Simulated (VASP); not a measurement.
# Hg (P6_3/mmc) in VASP: notebook, part 2 of 2

VASP 6.6.1. The steps go on from the part before.

**4. Single point, BLYP**

This run uses another cell than the first one, of 150.60 Å³/atom.

INCAR

```
SYSTEM = Hg
AGGAC = 1.0 ; AGGAX = 1.0
ALDAC = 0.0 ; ALDAX = 1.0
ALGO = Normal ; EDIFF = 1E-6
ENCUT = 520 ; GGA = B5
ISIF = 2 ; ISMEAR = -1
LASPH = .TRUE. ; LCHARG = .FALSE.
LREAL = .FALSE. ; LWAVE = .FALSE.
NBANDS = 19 ; NELM = 60
PREC = Accurate ; SIGMA = 0.1
```

KPOINTS

```
k-points
0
G
  11 11 6
  0 0 0
```

POSCAR

```
Hg
1.0
    6.0938689268      0.0000000000      0.0000000000
   -3.0469344634      5.2774452979      0.0000000000
    0.0000000000      0.0000000000      9.3656859700
Hg
2
Direct
    0.3333333333      0.6666666667      0.2500000000
    0.6666666667      0.3333333333      0.7500000000
```

Potentials or basis: VASP PAW PBE potentials, release 64 (Hg).

Command:

```sh
> cat potpaw_PBE.64/Hg/POTCAR > POTCAR
> mpirun -np 1 vasp_std > vasp.out
```

OUTCAR:

```text
SYSTEM = Hg
   EDIFF = 1E-6
   ENCUT = 520
   GGA = B5
   ISIF = 2
   ISMEAR = -1
   LASPH = .TRUE.
   LREAL = .FALSE.
   NELM = 60
   PREC = Accurate

 ion  position               nearest neighbor table
   1  0.333  0.667  0.250-
   2  0.667  0.333  0.750-

  LATTYP: Found a hexagonal cell.
 ALAT       =     6.0938689268
 C/A-ratio  =     1.5369030878

  Lattice vectors:

 A1 = (   6.0938689268,   0.0000000000,   0.0000000000)
 A2 = (  -3.0469344634,   5.2774452979,   0.0000000000)
 A3 = (   0.0000000000,   0.0000000000,   9.3656859700)

Analysis of symmetry for initial positions (statically):
=====================================================================
 Subroutine PRICEL returns:
 Original cell was already a primitive cell.

 Routine SETGRP: Setting up the symmetry group for a
 hexagonal supercell.

 Subroutine GETGRP returns: Found 24 space group operations
 (whereof 12 operations were pure point group operations)
 out of a pool of 24 trial point group operations.

The static configuration has the point symmetry D_3d.
 The point group associated with its full space group is D_6h.

[... 157 lines left out ...]
  free energy    TOTEN  =        -0.03675220 eV

  energy without entropy =       -0.03675220  energy(sigma->0) =       -0.03675220

 E-fermi :  -3.1935     XC(G=0):  -3.4151

 val. band max:       -5.5825154768   @ k =   0.2727   0.1818   0.0000
 cond. band min:      -0.8013315993   @ k =   0.0000   0.0000   0.0000
 fundamental gap:      4.7811838775
 Fermi energy:        -3.1934778110

 k-point     1 :       0.0000    0.0000    0.0000
  band No.  band energies     occupation
      1      -8.6223      2.00000
      2      -8.6222      2.00000
      3      -8.6222      2.00000
      4      -8.6221      2.00000
      5      -8.6221      2.00000
      6      -8.6221      2.00000
[... 505 lines left out ...]
      6      -8.6193      2.00000
[... 11 lines left out ...]
     18       1.1704      0.00000
     19       3.0073      0.00000

 [... further k-points ...]

------------------------ aborting loop because EDIFF is reached ----------------------------------------

  FORCE on cell =-STRESS in cart. coord.  units (eV):
  Direction    XX          YY          ZZ          XY          YZ          ZX
  --------------------------------------------------------------------------------------
  -------------------------------------------------------------------------------------
  Total        0.0397129      0.0397129      0.0436829      0.0000000     -0.0000000      0.0000000
  in kB        0.2112444      0.2112444      0.2323623      0.0000000     -0.0000000      0.0000000
  external PRESSURE =       0.2182837 kB  Pullay stress =       0.0000000 kB

 VOLUME and BASIS-vectors are now :
 -----------------------------------------------------------------------------
  energy-cutoff  :      520.00
  volume of cell :      301.20
      direct lattice vectors                 reciprocal lattice vectors
     6.093868927  0.000000000  0.000000000     0.164099362  0.094742811  0.000000000
    -3.046934463  5.277445298  0.000000000     0.000000000  0.189485621  0.000000000
     0.000000000  0.000000000  9.365685970     0.000000000  0.000000000  0.106772745

 POSITION                                       TOTAL-FORCE (eV/Angst)
 -----------------------------------------------------------------------------------
     -0.00000      3.51830      2.34142         0.000000     -0.000000      0.000000
      3.04693      1.75915      7.02426        -0.000000      0.000000      0.000000
 -----------------------------------------------------------------------------------
    total drift:                               -0.000000      0.000000     -0.000000

  FREE ENERGIE OF THE ION-ELECTRON SYSTEM (eV)
  ---------------------------------------------------
  free  energy   TOTEN  =        -0.0367521972 eV

  energy  without entropy=       -0.0367521970  energy(sigma->0) =       -0.03675220
```

stdout:

```text
POSCAR found type information on POSCAR Hg
 POSCAR found :  1 types and       2 ions
 scaLAPACK will be used
 -----------------------------------------------------------------------------
|                                                                             |
|                                                                             |
|     You enforced a specific xc type in the INCAR file but a different       |
|     I HOPE YOU KNOW WHAT YOU ARE DOING!                                     |
|                                                                             |
 -----------------------------------------------------------------------------

 LDA part: xc-table for (Slater(with rela. corr.)+VWN5), standard interpolation
 POSCAR, INCAR and KPOINTS ok, starting setup
 FFT: planning ... GRIDC
 FFT: planning ... GRID_SOFT
 FFT: planning ... GRID
 WAVECAR not read
 entering main loop
```

Wall time 5.2 min (1 thread of Intel Xeon Platinum 8488C (Sapphire Rapids), shared host); peak memory 0.6 GiB.

Results:

| Quantity | Value |
| --- | --- |
| Free energy | -0.0368 eV |
| Pressure | 0.0 GPa |
| Band gap on the k mesh | 4.78 eV (least direct gap 4.82 eV) |

Caveat: the nearest neighbours stand farther apart than a usual bond; the PAW data sets were made with another functional, which shifts forces and pressure a little; spin-orbit coupling is left out, which moves the levels of the heavy elements.

**5. Overview**

```csv
task,cell,k mesh,cutoff (eV),gap on the mesh (eV),pressure (GPa)
relaxation of cell and atoms,"relaxed from a = 3.195, b = 3.195, c = 5.218 Å, angles 90.0, 90.0, 120.0°, 2 atoms",11 × 11 × 6,600,2.42,0.0
single point,"a = 6.094, b = 6.094, c = 9.366 Å, angles 90.0, 90.0, 120.0°, 2 atoms",10 × 10 × 6,520,4.78,0.0
single point,"a = 6.094, b = 6.094, c = 9.366 Å, angles 90.0, 90.0, 120.0°, 2 atoms",11 × 11 × 6,520,4.78,0.0
```

Alike in all rows: level BLYP; potentials or basis VASP PAW PBE potentials, release 64 (Hg); no spin polarisation; smearing fermi-dirac 0.1 eV.

Caveats: the PAW data sets were made with another functional, which shifts forces and pressure a little; spin-orbit coupling is left out, which moves the levels of the heavy elements; the nearest neighbours stand farther apart than a usual bond (at least some runs); the volume moved by over 15 % at a fixed basis, so the end points are rough (at least some runs).

Total energies depend on the potentials used, so only differences within one code and one set of settings carry meaning.
